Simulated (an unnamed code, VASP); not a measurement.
# One calculation of TiH, two programs

The input INCAR:

```
SYSTEM = TiH
PREC     = Accurate       ! precision mode
ENCUT    = 520            ! plane-wave cutoff, eV
EDIFF    = 1E-6           ! SCF threshold, eV
ISMEAR   = 0              ! smearing method
SIGMA    = 0.15           ! smearing width, eV
LREAL    = .FALSE.        ! projectors in reciprocal space
LASPH    = .TRUE.         ! aspherical terms in the spheres
NELM     = 100            ! most SCF steps
ALGO     = Normal         ! electronic algorithm
ISIF     = 2              ! what is computed and relaxed
LWAVE    = .FALSE.        ! write WAVECAR
LCHARG   = .FALSE.        ! write CHGCAR
NBANDS   = 14             ! bands
```

KPOINTS

```
regular mesh
0
G
  18 18 18
  0 0 0
```

File POSCAR:

```
TiH
1.0
    0.0000000000      2.0516219871      2.0516219871
    2.1952355262      0.0000000000      2.0516219871
    2.1952355262      2.0516219871      0.0000000000
Ti H
1 1
Direct
   -0.0009545747      0.0009545747      0.0009545747
    0.5453299880      0.4546700120      0.4546700120
```

Input for the unnamed code:

```yaml
crystal:
  lattice:
    - [0.0, 2.0516219871, 2.0516219871]
    - [2.1952355262, 0.0, 2.0516219871]
    - [2.1952355262, 2.0516219871, 0.0]
  atoms:
    - { symbol: Ti, position: [-0.0009545747, 0.0009545747, 0.0009545747] }
    - { symbol: H, position: [0.545329988, 0.454670012, 0.454670012] }
basis:
  ecutwfc: 520.0
kpoints:
  mp_grid: { grid: [18, 18, 18] }
hamiltonian:
  xc: lda
scf:
  occupations: { method: gaussian, width: 0.15 }
output:
  forces: true
  stress: true
  eigenvalues: true
```

Change from the starting cell: mode 4 frozen in at -0.186 Å, normal strain along x +0.0700.

Alike in both runs: task single point; functional LDA; k mesh 18 × 18 × 18; occupations gaussian, width 0.15 eV; no spin polarisation.

|  | VASP | unnamed code |
| --- | --- | --- |
| version | VASP 6.6.1 | unnamed code |
| potentials or method | VASP PAW LDA potentials, release 64 (Ti_sv, H) | scalar-relativistic, plane waves, PAW |
| plane-wave cutoff (eV) | 520 | 520 |
| valence electrons in the cell | 13 | 13 |

|  | VASP | unnamed code | unnamed code less VASP |
| --- | --- | --- | --- |
| gap on the k mesh at the Fermi level (eV) | none | none | - |
| pressure (GPa) | -8.5 | -8.7 | -0.13 |
| traceless stress, the component that is largest in VASP (GPa) | 4.60 | 4.59 | -0.008 |
| rms of the force components (eV/Å) | 0.131 | 0.129 | -0.0021 |

LDA's correlation is that of Perdew and Zunger in VASP and of Perdew and Wang (1992) in the unnamed code. Atom by atom the forces differ by 0.002 eV/Å (rms over components). A gap of «none» marks a metal or a gap that the smearing closes.

Time and hardware:

- unnamed code: 4.5 s of wall time on 1 thread of an AMD EPYC 9R45 (Zen 5), started by `dft run input.yaml --threads 1 --pin off --max-ram 2048MiB --backend cpu --events-out ev --progress --plain --runs-dir out`.

Each run was timed once on a shared host, so it is rough. A run may also have computed things that aren't shown. The unnamed code was a development build.
